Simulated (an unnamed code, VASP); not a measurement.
CdTe in VASP and in the unnamed code

```
CELL_PARAMETERS angstrom
0.00000 3.19062 3.19062
3.19062 0.00000 3.19062
3.19062 3.19062 0.00000
ATOMIC_POSITIONS crystal
Cd 0.98644 0.01356 0.98644
Te 0.76195 0.73805 0.76195
```

Change from the starting cell: mode 6 frozen in at -0.088 Å, equal normal strain along x, y and z -0.0167.

Alike in both runs: task single point; functional PBEsol; k mesh 8 × 8 × 8; occupations gaussian, width 0.05 eV; no spin polarisation.

|  | VASP | unnamed code |
| --- | --- | --- |
| version | VASP 6.6.1 | unnamed code |
| potentials or method | VASP PAW PBE potentials, release 64 (Cd, Te), cutoff 500 eV | scalar-relativistic, plane waves, PAW |
| valence electrons in the cell | 18 | 36 |

```tsv
	VASP	unnamed code	unnamed code less VASP
gap on the k mesh at the Fermi level (eV)	0.73	0.73	-0.004
least direct gap on the mesh (eV)	0.73	0.73	-0.004
pressure (GPa)	3.0	2.8	-0.20
traceless stress, the component that is largest in VASP (GPa)	3.13	3.06	-0.073
rms of the force components (eV/Å)	0.495	0.485	-0.0098
```

VASP's potentials were made for PBE, not for PBEsol, and the unnamed code warns of the same on its side. Atom by atom the forces differ by 0.010 eV/Å (rms over components). The functional is the same, so the differences come from potentials, cutoffs and numerics. VASP's potentials hold 18 valence electrons a cell and the unnamed code's 36, so a difference there can come from the potentials and not from the codes.

Neither program's run includes spin-orbit coupling.

Time and hardware:

|  | VASP | unnamed code |
| --- | --- | --- |
| wall time | not given | 3.8 s |
| run on | 1 core | 1 thread |
| processor | Intel Xeon 6975P-C (Granite Rapids) | AMD EPYC 9R45 (Zen 5) |
| launch command | `mpirun -np 1 vasp_std > vasp.out` | `dft run input.yaml --threads 1 --pin off --max-ram 2048MiB --backend cpu --events-out ev --progress --plain --runs-dir out` |

Each time is that of a single run on a shared host, so it is rough. A run may also have computed things that aren't shown. The unnamed code was a development build.
